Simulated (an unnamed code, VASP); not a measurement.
TiAl: VASP beside the unnamed code

The input POSCAR:

```
TiAl
1.0
    0.0000000000     -3.1713456453      0.0000000000
    0.0000000000      0.0000000000     -3.1713456453
   12.5140369359      0.0000000000      0.0000000000
Ti Al
3 3
Direct
    1.0000000000      0.0000000000      0.6969007685
    1.0000000000      0.0000000000      0.1900546306
    1.0000000000      0.0000000000      0.4434776995
    0.5000000000      0.5000000000      0.0633430961
    0.5000000000      0.5000000000      0.3167661650
    0.5000000000      0.5000000000      0.5701892340
```

The input INCAR.step1:

```
ALGO = Normal ; EDIFF = 1E-4
ENCUT = 520 ; GGA = PE
ISMEAR = 0 ; KPAR = 4
LASPH = True ; LCHARG = False
LREAL = False ; LWAVE = True
NBANDS = 32 ; NELM = 100
PREC = Accurate ; SIGMA = 0.15
```

The input INCAR.step2:

```
ALGO = Normal ; EDIFF = 1E-6
ENCUT = 520 ; ISIF = 2
ISMEAR = 0 ; ISTART = 1
KPAR = 4 ; LASPH = True
LCHARG = False ; LMIXTAU = True
LREAL = False ; LWAVE = False
METAGGA = R2SCAN ; NBANDS = 32
NELM = 100 ; PREC = Accurate
SIGMA = 0.15
```

Contents of KPOINTS:

```
k-points
0
Gamma
  19 19 7
```

Input for the unnamed code:

```yaml
crystal:
  lattice:
    - [0.0, -3.1713456453, 0.0]
    - [0.0, 0.0, -3.1713456453]
    - [12.5140369359, 0.0, 0.0]
  atoms:
    - { symbol: Ti, position: [1.0, 0.0, 0.6969007685] }
    - { symbol: Ti, position: [1.0, 0.0, 0.1900546306] }
    - { symbol: Ti, position: [1.0, 0.0, 0.4434776995] }
    - { symbol: Al, position: [0.5, 0.5, 0.0633430961] }
    - { symbol: Al, position: [0.5, 0.5, 0.316766165] }
    - { symbol: Al, position: [0.5, 0.5, 0.570189234] }
basis:
  ecutwfc: 500
kpoints:
  mp_grid: { grid: [19, 19, 7] }
hamiltonian:
  xc: r2scan
scf:
  occupations: { method: gaussian, width: 0.15 }
output:
  forces: true
  stress: true
  eigenvalues: true
```

Alike in both runs: task single point; functional r2SCAN; k mesh 19 × 19 × 7; occupations gaussian, width 0.15 eV; no spin polarisation.

```csv
,VASP,unnamed code
version,VASP 6.6.1,unnamed code
potentials or method,"VASP PAW PBE potentials, release 64 (Ti_sv, Al)","scalar-relativistic, plane waves, PAW"
plane-wave cutoff (eV),520,500
valence electrons in the cell,45,45
```

The unnamed code gave:

| Property | Result |
| --- | --- |
| gap on the k mesh at the Fermi level (eV) | none |
| pressure (GPa) | -4.2 |
| traceless stress, the component that is largest in VASP (GPa) | 2.50 |
| rms of the force components (eV/Å) | 0.125 |

Problem. Estimate VASP's values.

Solution. gap on the k mesh at the Fermi level (eV): none; pressure (GPa): -4.1; traceless stress, the component that is largest in VASP (GPa): 2.50; rms of the force components (eV/Å): 0.124.

VASP's potentials were made for PBE, not for r2SCAN. Atom by atom the forces differ by 0.005 eV/Å (rms over components). A gap of «none» marks a metal or a gap that the smearing closes. With one functional, cell and mesh, what is left measures potentials, basis and numerics.

Run times:

- unnamed code: 71 s of wall time on 2 threads of an Intel Xeon Platinum 8259CL (Skylake/Cascade Lake), started by `dft run input.yaml --threads 2 --pin off --max-ram 5120MiB --backend cpu --events-out ev --progress --plain --runs-dir out`.

Each time is that of a single run on a shared host, so it is rough. A time includes anything else that the run computed. The unnamed code was a development build. These times show the scale of the cost.
